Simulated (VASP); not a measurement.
The system is Ti3Si.

```
Ti Si
1.0
     0.00000    3.14436    3.14436
     3.14436    0.00000    3.14436
     3.14436    3.14436    0.00000
Ti Si
3 1
Direct
  0.75000 0.75000 0.75000
  0.25000 0.25000 0.25000
  0.00000 0.00000 0.00000
  0.50000 0.50000 0.50000
```

| Property | Result |
| --- | --- |
| Program | VASP 6.6.1 |
| Task | relaxation of cell and atoms |
| Functional | PBEsol |
| Potentials or basis | VASP PAW PBE potentials, release 64 (Ti_sv, Si) |
| Cutoff | 500 eV |
| k mesh | 6 × 6 × 6 |
| Occupations | fermi-dirac, width 0.1 eV |
| Spin | no spin polarisation |

At the start: pressure -4.9 GPa; volume 15.54 Å³/atom.

Q: Where does the relaxation end?

A: Over 3 steps the energy falls by 9.0 meV/atom and the volume is 14.98 Å³/atom (-3.6 %); space group Fm-3m (No. 225, to 0.1 Å) before and after.

Step by step:
| step | energy change (eV) | largest force (eV/Å) | pressure (GPa) | volume (Å³) |
| --- | --- | --- | --- | --- |
| 1 | 0.0000 | 0.0000 | -4.93 | 62.18 |
| 2 | -0.0067 | 0.0000 | 4.98 | 57.97 |
| 3 | -0.0361 | 0.0000 | -0.02 | 59.91 |

Final structure:
```
Ti Si
1.0
     0.00000    3.10576    3.10576
     3.10576    0.00000    3.10576
     3.10576    3.10576    0.00000
Ti Si
3 1
Direct
  0.75000 0.75000 0.75000
  0.25000 0.25000 0.25000
  0.00000 0.00000 0.00000
  0.50000 0.50000 0.50000
```

Caveat: the PAW data sets were made with another functional, which shifts forces and pressure a little.

Cost: the PBEsol cell relaxation behind this (4 atoms in its input) took 52 s on one MPI rank of Intel Xeon 8481C. The command was `mpirun -np 1 vasp_std > vasp.out`. The host was shared with other jobs, which can slow a run.
